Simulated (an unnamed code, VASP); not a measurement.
## Two plane-wave programs on B2SbAs

POSCAR

```
B2SbAs
1.0
    3.5470589530      0.0000000000      0.0000000000
    0.0000000000      3.5470589530      0.0000000000
    0.0000000000      0.0000000000      5.0342303825
As B Sb
1 2 1
Direct
    0.0000000000      0.0000000000      0.0000000000
    0.0000000000      0.5000000000      0.7698922568
    0.5000000000      0.0000000000      0.2301077432
    0.5000000000      0.5000000000      0.5000000000
```

The input INCAR.step1:

```
SYSTEM = B2SbAs
PREC = Accurate ; ENCUT = 520
EDIFF = 1E-5 ; ISMEAR = 0
SIGMA = 0.01 ; LREAL = .False.
LASPH = .True. ; NELM = 60
ALGO = Normal ; ISIF = 2
LWAVE = .True. ; LCHARG = .False.
NBANDS = 16 ; GGA = PE
```

Contents of INCAR.step2:

```
SYSTEM = B2SbAs
PREC = Accurate ; ENCUT = 520
EDIFF = 1E-7 ; ISMEAR = 0
SIGMA = 0.01 ; LREAL = .False.
LASPH = .True. ; NELM = 60
ALGO = Normal ; ISIF = 2
LWAVE = .False. ; LCHARG = .False.
GGA = PE ; LHFCALC = .True.
HFSCREEN = 0.2079 ; PRECFOCK = Normal
NBANDS = 16 ; ISTART = 1
```

The input KPOINTS:

```
regular mesh
0
Gamma
  6 6 4
  0 0 0
```

Input for the unnamed code:

```yaml
crystal:
  lattice:
    - [3.547058953, 0.0, 0.0]
    - [0.0, 3.547058953, 0.0]
    - [0.0, 0.0, 5.0342303825]
  atoms:
    - { symbol: As, position: [0.0, 0.0, 0.0] }
    - { symbol: B, position: [0.0, 0.5, 0.7698922568] }
    - { symbol: Sb, position: [0.5, 0.5, 0.5] }
    - { symbol: B, position: [0.5, 0.0, 0.2301077432] }
kpoints:
  mp_grid: { grid: [6, 6, 4] }
  band_path:
    path:
      - [0.0, 0.0, 0.0]
      - [0.0, 0.5, 0.0]
      - [0.5, 0.5, 0.0]
      - [0.0, 0.0, 0.5]
      - [0.0, 0.5, 0.5]
      - [0.5, 0.5, 0.5]
      - [0.0, 0.0, 0.1875]
    npoints: 1
hamiltonian:
  xc: hse06
scf:
  occupations: { method: fixed }
  n_extra_bands: 5
output:
  forces: true
  stress: true
  eigenvalues: true
```

Alike in both runs: task single point; functional HSE06; k mesh 6 × 6 × 4; no spin polarisation.

```csv
,VASP,unnamed code
version,VASP 6.6.1,unnamed code
potentials or method,"VASP PAW PBE potentials, release 64 (As, B, Sb)","plane waves, PAW"
plane-wave cutoff (eV),520,420
occupations,"gaussian, width 0.01 eV",fixed
valence electrons in the cell,16,36
```

|  | VASP | unnamed code | unnamed code less VASP |
| --- | --- | --- | --- |
| gap on the k mesh at the Fermi level (eV) | 1.43 | 1.41 | -0.021 |
| pressure (GPa) | -1.8 | -1.3 | +0.42 |
| rms of the force components (eV/Å) | 0.016 | 0.007 | -0.0092 |

VASP's potentials hold 16 valence electrons a cell and the unnamed code's 36, so a difference there can come from the potentials and not from the codes. The unnamed code's warnings: stress exchange threshold loose, stress scf threshold loose.

Spin-orbit coupling is off throughout.

Run times:

|  | unnamed code | VASP |
| --- | --- | --- |
| wall time | 122 s | not given |
| run on | 2 threads | 1 core |
| processor | not recorded | virtual AMD Turin |
| launch command | `dft run input.yaml --threads 2 --pin off --max-ram 2211MiB --backend cpu --events-out ev --progress --plain --runs-dir out` | `mpirun -np 1 vasp_std > vasp.out` |

Each time is that of a single run on a shared host, so it is rough. A time includes anything else that the run computed. The unnamed code was a development build. These times show the scale of the cost.
